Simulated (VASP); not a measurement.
Write the native input for VASP 6.6.1 that does the following.

```
Task                   : single point
Functional             : PBEsol
Potentials or basis    : VASP PAW PBE potentials, release 64 (Sr_sv, Cd, Ti_sv, O)
Cutoff                 : 520 eV
k mesh                 : 1 × 1 × 1, shifted
Occupations            : fermi-dirac, width 0.05 eV
Spin                   : collinear spin
Dipole correction      : no
Further INCAR settings : LREAL = Auto; ALGO = Normal; EDIFF = 1e-06; NBANDS = 190; ISYM = 0
```

The structure of Sr8Ti7CdO24 (a cell with a defect) lies in POSCAR:

```
Sr8Ti7CdO24
1.0
    7.7828210000      0.0000000000      0.0000000000
    0.0000000000      7.7828210000      0.0000000000
    0.0000000000      0.0000000000      7.7828210000
Sr Cd Ti O
8 1 7 24
Direct
    0.9953250000      0.9988060000      0.9906380000
    0.0041790000      0.0016590000      0.4977880000
    0.9915930000      0.5046460000      0.9986120000
    0.9987760000      0.5100730000      0.5072260000
    0.5029030000      0.9889470000      0.9930090000
    0.5094070000      0.9941910000      0.5019770000
    0.4978510000      0.4975860000      0.0030920000
    0.5061820000      0.5012780000      0.5097800000
    0.2506120000      0.2491280000      0.2500210000
    0.2516520000      0.2501820000      0.7501920000
    0.2509960000      0.7493240000      0.2504930000
    0.2509750000      0.7497640000      0.7505770000
    0.7503330000      0.2507040000      0.2514200000
    0.7513090000      0.2500720000      0.7508580000
    0.7511590000      0.7504580000      0.2506360000
    0.7509140000      0.7501530000      0.7505570000
    0.2124900000      0.2796460000      0.9859510000
    0.2850270000      0.2156540000      0.5140090000
    0.2574930000      0.7242420000      0.9983730000
    0.2424560000      0.7732750000      0.5013910000
    0.7802460000      0.2454480000      0.9985970000
    0.7189900000      0.2520300000      0.5011580000
    0.7438220000      0.7533540000      0.9995830000
    0.7559070000      0.7437770000      0.5002550000
    0.9863110000      0.2853120000      0.2874180000
    0.9980760000      0.2427900000      0.7194580000
    0.9987010000      0.7173620000      0.2448630000
    0.9995860000      0.7535900000      0.7570650000
    0.5143860000      0.2130290000      0.2115290000
    0.5012980000      0.2552220000      0.7809420000
    0.5013940000      0.7809000000      0.2550130000
    0.5005590000      0.7438760000      0.7426590000
    0.2091900000      0.9849560000      0.2227320000
    0.2544690000      0.9975520000      0.7761900000
    0.2911770000      0.5129880000      0.2773500000
    0.2459470000      0.4997420000      0.7233520000
    0.7804710000      0.9976520000      0.2555730000
    0.7443470000      0.9982980000      0.7454220000
    0.7199740000      0.5000490000      0.2446260000
    0.7556360000      0.4992630000      0.7543070000
```

These files were run (other wordings do the same):

INCAR

```
SYSTEM = Sr8Ti7CdO24
  PREC = Accurate
  ENCUT = 520
  EDIFF = 1E-6
  ISMEAR = -1
  SIGMA = 0.05
  LREAL = Auto
  LASPH = .True.
  NELM = 200
  ALGO = Normal
  ISIF = 2
  LWAVE = .False.
  LCHARG = .True.
  ISPIN = 2
  MAGMOM = 0 0 0 0 0 0 0 0 0.286 0 0 0 0 0 0 0 0.286 0.286 0 0 0 0 0 0 0.286 0 0 0 0.286 0 0 0 0.286 0 0.286 0 0 0 0 0
  LORBIT = 11
  LMAXMIX = 4
  GGA = PS
  LELF = .True.
  LVHAR = .True.
  NBANDS = 190
  ISYM = 0
  GGA_COMPAT = .False.
```

KPOINTS

```
Automatic mesh
0
Gamma
  1 1 1
  0.25 0.25 0.25
```

Potentials or basis: VASP PAW PBE potentials, release 64 (Sr_sv, Cd, Ti_sv, O).

Command:

```sh
$ cat potpaw_PBE.64/Sr_sv/POTCAR potpaw_PBE.64/Cd/POTCAR potpaw_PBE.64/Ti_sv/POTCAR potpaw_PBE.64/O/POTCAR > POTCAR
$ mpirun -np 1 vasp_std > vasp.out
```

It gave:

| Property | Result |
| --- | --- |
| Pressure | 4.6 GPa |
| Largest force | 0.175 eV/Å |
| Band gap on the k mesh | 0.36 eV |
| Net moment | 1.94 μB per cell |
| Site moments | Sr -0.00; Cd +0.24; Ti +0.01, -0.01, -0.00 (each value once); O +0.19, +0.02, +0.04, +0.03, +0.00, +0.20 (each value once) μB |
| Valence electrons inside the program's atomic spheres | Sr 8.01, 7.99, 8.02 (each value once); Cd 10.44; Ti 10.40, 10.36, 10.39, 10.35, 10.38 (each value once); O 5.00, 5.03, 5.04 (each value once) |

Caveat: a moment this small can come from the mesh or the smearing; the PAW data sets were made with another functional, which shifts forces and pressure a little.

It took 44 min on 1 thread of Intel Xeon 8259CL (shared host), peak memory 0.96 GiB.
